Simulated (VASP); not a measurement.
# K3CO (Pm-3m) in VASP: single point with PBE

Aim: the single point of K3CO with PBE.

Program: VASP 6.6.1. These are calculated values, not measurements. Logs are shortened: lines on timing, memory, paths and dates and some standing lists are left out, and cuts for length are marked.

## Step 1: The cell of the first run

Symmetry: Pm-3m, No. 221, cubic system. Conventional cell: a = 5.194 Å, b = 5.194 Å, c = 5.194 Å, α = 90.00°, β = 90.00°, γ = 90.00°. C (site symmetry m-3m) has 12 K at 3.67 Å and 8 O at 4.50 Å within 4.8 Å. O (site symmetry m-3m) has 6 K at 2.60 Å within 3.4 Å. Within 3.4 Å of K (site symmetry 4/mmm) lie 2 O at 2.60 Å.

## Step 2: Single point, PBE

INCAR reads:

```
  PREC = Accurate
  ENCUT = 600
  EDIFF = 1E-6
  ISMEAR = -1
  SIGMA = 0.1
  LREAL = False
  LASPH = True
  NELM = 120
  ALGO = Normal
  ISIF = 2
  LWAVE = False
  LCHARG = False
  GGA = PE
  NBANDS = 26
  GGA_COMPAT = False
```

KPOINTS reads:

```
regular mesh
0
Gamma
  4 4 4
```

POSCAR reads:

```
K3CO
1.0
    5.1939247631      0.0000000000      0.0000000000
    0.0000000000      5.1939247631      0.0000000000
    0.0000000000      0.0000000000      5.1939247631
C O K
1 1 3
Direct
    0.0000000000      0.0000000000      0.0000000000
    0.5000000000      0.5000000000      0.5000000000
    0.5000000000      0.5000000000      0.0000000000
    0.0000000000      0.5000000000      0.5000000000
    0.5000000000      0.0000000000      0.5000000000
```

Potentials or basis: VASP PAW PBE potentials, release 64 (C, O, K_sv).

On the command line:

```
$ cat potpaw_PBE.64/C/POTCAR potpaw_PBE.64/O/POTCAR potpaw_PBE.64/K_sv/POTCAR > POTCAR
$ mpirun -np 1 vasp_std > vasp.out
```

OUTCAR:

```text
PREC = Accurate
   ENCUT = 600
   EDIFF = 1E-6
   ISMEAR = -1
   LREAL = False
   LASPH = True
   NELM = 120
   ISIF = 2
   GGA = PE

 ion  position               nearest neighbor table
   1  0.000  0.000  0.000-
   2  0.500  0.500  0.500-   3 2.60   4 2.60   5 2.60   3 2.60   5 2.60   4 2.60
   3  0.500  0.500  0.000-   2 2.60   2 2.60   5 3.67   4 3.67   4 3.67   5 3.67   5 3.67   5 3.67
                             4 3.67   4 3.67
   4  0.000  0.500  0.500-   2 2.60   2 2.60   5 3.67   3 3.67   5 3.67   3 3.67   3 3.67   5 3.67
                             3 3.67   5 3.67
   5  0.500  0.000  0.500-   2 2.60   2 2.60   4 3.67   3 3.67   3 3.67   3 3.67   4 3.67   3 3.67
                             4 3.67   4 3.67

  LATTYP: Found a simple cubic cell.
 ALAT       =     5.1939247631

  Lattice vectors:

 A1 = (   5.1939247631,   0.0000000000,   0.0000000000)
 A2 = (   0.0000000000,   5.1939247631,   0.0000000000)
 A3 = (   0.0000000000,   0.0000000000,   5.1939247631)

Analysis of symmetry for initial positions (statically):
=====================================================================
 Subroutine PRICEL returns:
 Original cell was already a primitive cell.

 Routine SETGRP: Setting up the symmetry group for a
 simple cubic supercell.

 Subroutine GETGRP returns: Found 48 space group operations
 (whereof 48 operations were pure point group operations)
 out of a pool of 48 trial point group operations.

The static configuration has the point symmetry O_h .

Analysis of symmetry for dynamics (positions and initial velocities):
=====================================================================
 Subroutine PRICEL returns:
 Original cell was already a primitive cell.

 Routine SETGRP: Setting up the symmetry group for a
 simple cubic supercell.

 Subroutine GETGRP returns: Found 48 space group operations
 (whereof 48 operations were pure point group operations)
 out of a pool of 48 trial point group operations.

The dynamic configuration has the point symmetry O_h .

 Subroutine INISYM returns: Found 48 space group operations
 (whereof 48 operations are pure point group operations),
 and found     1 'primitive' translations

----------------------------------------------------------------------------------------

                                     Primitive cell

  volume of cell :     140.1158

  direct lattice vectors                    reciprocal lattice vectors
     5.193924763  0.000000000  0.000000000     0.192532631  0.000000000  0.000000000
     0.000000000  5.193924763  0.000000000     0.000000000  0.192532631  0.000000000
     0.000000000  0.000000000  5.193924763     0.000000000  0.000000000  0.192532631

  length of vectors
     5.193924763  5.193924763  5.193924763     0.192532631  0.192532631  0.192532631

  position of ions in fractional coordinates (direct lattice)
     0.000000000  0.000000000  0.000000000
     0.500000000  0.500000000  0.500000000
     0.500000000  0.500000000  0.000000000
     0.000000000  0.500000000  0.500000000
     0.500000000  0.000000000  0.500000000

  ion indices of the primitive-cell ions
   primitive index   ion index
                 1           1
                 2           2
                 3           3
                 4           4
                 5           5

----------------------------------------------------------------------------------------

 KPOINTS: regular mesh

Automatic generation of k-mesh.
 Grid dimensions read from file:
 generate k-points for:    4    4    4

 Generating k-lattice:

  Cartesian coordinates                     Fractional coordinates (reciprocal lattice)
     0.048133158  0.000000000  0.000000000     0.250000000  0.000000000  0.000000000
     0.000000000  0.048133158  0.000000000     0.000000000  0.250000000  0.000000000
     0.000000000  0.000000000  0.048133158     0.000000000  0.000000000  0.250000000

  Length of vectors
     0.048133158  0.048133158  0.048133158

  Shift w.r.t. Gamma in fractional coordinates (k-lattice)
     0.000000000  0.000000000  0.000000000

 Subroutine IBZKPT returns following result:
 ===========================================

 Found     10 irreducible k-points:

 Following reciprocal coordinates:
            Coordinates               Weight
  0.000000  0.000000  0.000000      1.000000
  0.250000  0.000000  0.000000      6.000000
  0.500000  0.000000  0.000000      3.000000
  0.250000  0.250000  0.000000     12.000000
  0.500000  0.250000  0.000000     12.000000
  0.500000  0.500000  0.000000      3.000000
  0.250000  0.250000  0.250000      8.000000
  0.500000  0.250000  0.250000     12.000000
  0.500000  0.500000  0.250000      6.000000
  0.500000  0.500000  0.500000      1.000000
   k-points           NKPTS =     10   k-points in BZ     NKDIM =     10   number of bands    NBANDS=     26
   number of dos      NEDOS =    301   number of ions     NIONS =      5
   total plane-waves  NPLWV =  74088
   dimension x,y,z NGX =    42 NGY =   42 NGZ =   42
   dimension x,y,z NGXF=    84 NGYF=   84 NGZF=   84
   ions per type =               1   1   3
   NGX,Y,Z   is equivalent  to a cutoff of  13.44, 13.44, 13.44 a.u.
   NGXF,Y,Z  is equivalent  to a cutoff of  26.89, 26.89, 26.89 a.u.
 SYSTEM =  unknown system
   PREC   = accura    normal or accurate (medium, high low for compatibility)
   ISTART =      0    job   : 0-new  1-cont  2-samecut
   ICHARG =      2    charge: 1-file 2-atom 10-const
   ISPIN  =      1    spin polarized calculation?
   LNONCOLLINEAR =      F non collinear calculations
   LSORBIT =      F    spin-orbit coupling
   LASPH  =      T    aspherical Exc in radial PAW
   ENCUT  =  600.0 eV  44.10 Ry    6.64 a.u.  10.37 10.37 10.37*2*pi/ulx,y,z
   NELM   =    120;   NELMIN=  2; NELMDL= -5     # of ELM steps
   EDIFF  = 0.1E-05   stopping-criterion for ELM
   LREAL  =      F    real-space projection
   EDIFFG = 0.1E-04   stopping-criterion for IOM
   NSW    =      0    number of steps for IOM
   IBRION =     -1    ionic relax: 0-MD 1-quasi-New 2-CG
   NFREE  =      0    steps in history (QN), initial steepest desc. (CG)
   ISIF   =      2    stress and relaxation
   ISYM   =      2    0-nonsym 1-usesym 2-fastsym
   POTIM  = 0.5000    time-step for ionic-motion
   TEBEG  =    0.0;   TEEND  =   0.0 temperature during run
   PSTRESS=    0.0 pullay stress
   NELECT =      37.0000    total number of electrons
   NUPDOWN=      -1.0000    fix difference up-down
   EMIN   =  10.00;   EMAX   =-10.00  energy-range for DOS
   EFERMI =   0.00;   METHOD = LEGACY
   ISMEAR =    -1;   SIGMA  =   0.10  broadening in eV -4-tet -1-fermi 0-gaus
   EFERMI_NEDOS =   21; number of points for ismear=-14 and -15
   IALGO  =     38    algorithm
   IMIX   =      4    mixing-type and parameters
     AMIX     =   0.40;   BMIX     =  1.00
     AMIX_MAG =   1.60;   BMIX_MAG =  1.00
  volume/ion in A,a.u.               =      28.02       189.11
  Fermi-wavevector in a.u.,A,eV,Ry     =   1.050299  1.984778 15.008977  1.103129
  Thomas-Fermi vector in A             =   2.185297
   LORBIT       =      0    0 simple, 1 ext, 2 COOP (PROOUT), +10 PAW based schemes
   GGA     = PE    functional components
   LHFCALC =     F    Hartree Fock is set to
   AEXX    =    0.0000 exact exchange contribution
   IVDW    =     0    specifies the selected vdW correction
   LEPSILON=     F    determine dielectric tensor
   LRPA    =     F    only Hartree local field effects (RPA)
 non-spin polarized calculation
  energy-cutoff  :      600.00
  volume of cell :      140.12
 maximum number of plane-waves:      4713
 NGX is ok and might be reduce to    42

 number of electron      36.9999992 magnetization

 Free energy of the ion-electron system (eV)
  ---------------------------------------------------
  ext. energy  EPLUGINS =         0.00000000
  ---------------------------------------------------
  free energy    TOTEN  =       -14.54671586 eV

  energy without entropy =      -14.19700445  energy(sigma->0) =      -14.37186015

 E-fermi :  -0.2673     XC(G=0):  -7.4907

 val. band max:       -0.2760046628   @ k =   0.5000   0.2500   0.0000
 cond. band min:      -0.2436317270   @ k =   0.5000   0.5000   0.2500
 fundamental gap:      0.0323729359
 Fermi energy:        -0.2673165190

 k-point     1 :       0.0000    0.0000    0.0000
  band No.  band energies     occupation
      1     -29.9111      2.00000
      2     -29.8146      2.00000
      3     -29.8146      2.00000
      4     -15.1678      2.00000
      5     -13.6384      2.00000
      6     -13.6384      2.00000
[... 18 lines left out ...]
     25       4.9472      0.00000
     26       4.9472      0.00000

 k-point     2 :       0.2500    0.0000    0.0000
  band No.  band energies     occupation
      1     -29.8986      2.00000
      2     -29.8263      2.00000
      3     -29.8144      2.00000
      4     -15.3229      2.00000
      5     -13.6024      2.00000
      6     -13.6024      2.00000
[... 18 lines left out ...]
     25       5.3763      0.00000
     26       5.3763      0.00000

 k-point     3 :       0.5000    0.0000    0.0000
  band No.  band energies     occupation
      1     -29.8788      2.00000
      2     -29.8454      2.00000
      3     -29.8143      2.00000
      4     -15.4515      2.00000
      5     -13.5491      2.00000
      6     -13.5491      2.00000
[... 166 lines left out ...]
 k-point     9 :       0.5000    0.5000    0.2500
  band No.  band energies     occupation
      1     -29.8455      2.00000
      2     -29.8448      2.00000
      3     -29.8448      2.00000
      4     -15.8116      2.00000
      5     -13.6757      2.00000
      6     -13.6138      2.00000
[... 18 lines left out ...]
     25       5.9893      0.00000
     26       5.9893      0.00000

 k-point    10 :       0.5000    0.5000    0.5000
  band No.  band energies     occupation
      1     -29.8446      2.00000
      2     -29.8446      2.00000
      3     -29.8446      2.00000
      4     -15.9147      2.00000
      5     -13.6715      2.00000
      6     -13.6715      2.00000
[... 18 lines left out ...]
     25       6.2877      0.00000
     26       6.2877      0.00000

------------------------ aborting loop because EDIFF is reached ----------------------------------------

  FORCE on cell =-STRESS in cart. coord.  units (eV):
  Direction    XX          YY          ZZ          XY          YZ          ZX
  --------------------------------------------------------------------------------------
  -------------------------------------------------------------------------------------
  Total        0.0584768      0.0584768      0.0584768      0.0000000      0.0000000     -0.0000000
  in kB        0.6686625      0.6686625      0.6686625      0.0000000      0.0000000     -0.0000000
  external PRESSURE =       0.6686625 kB  Pullay stress =       0.0000000 kB

 VOLUME and BASIS-vectors are now :
 -----------------------------------------------------------------------------
  energy-cutoff  :      600.00
  volume of cell :      140.12
      direct lattice vectors                 reciprocal lattice vectors
     5.193924763  0.000000000  0.000000000     0.192532631  0.000000000  0.000000000
     0.000000000  5.193924763  0.000000000     0.000000000  0.192532631  0.000000000
     0.000000000  0.000000000  5.193924763     0.000000000  0.000000000  0.192532631

 POSITION                                       TOTAL-FORCE (eV/Angst)
 -----------------------------------------------------------------------------------
      0.00000      0.00000      0.00000         0.000000      0.000000      0.000000
      2.59696      2.59696      2.59696         0.000000      0.000000      0.000000
      2.59696      2.59696      0.00000         0.000000      0.000000      0.000000
      0.00000      2.59696      2.59696         0.000000      0.000000      0.000000
      2.59696      0.00000      2.59696         0.000000      0.000000      0.000000
 -----------------------------------------------------------------------------------
    total drift:                                0.000000     -0.000000      0.000000

  FREE ENERGIE OF THE ION-ELECTRON SYSTEM (eV)
  ---------------------------------------------------
  free  energy   TOTEN  =       -14.5467158557 eV

  energy  without entropy=      -14.1970044517  energy(sigma->0) =      -14.37186015
```

It took 2.4 min on 1 thread of Intel Xeon (Emerald Rapids), shared host; peak memory 0.26 GiB.

Results:

| Property | Result |
| --- | --- |
| Free energy | -14.5467 eV |
| Pressure | 0.1 GPa |
| Band gap on the k mesh | zero (an odd number of electrons rules out a gap without spin polarisation) |

Levels at points of the mesh, in eV from the Fermi level:
```csv
k point,band 16,band 17,band 18,band 19,band 20,band 21
"(0.00, 0.00, 0.00)",-0.21,-0.21,0.31,0.31,0.31,1.98
"(0.50, 0.00, 0.00)",-0.55,-0.24,-0.24,0.16,0.16,3.53
"(0.50, 0.50, 0.00)",-1.08,-0.32,-0.14,-0.14,0.11,4.85
"(0.50, 0.50, 0.50)",-1.07,-1.07,-0.05,-0.05,-0.05,4.88
```

The gap in the log of VASP goes by the Fermi energy; the results here count the filled bands.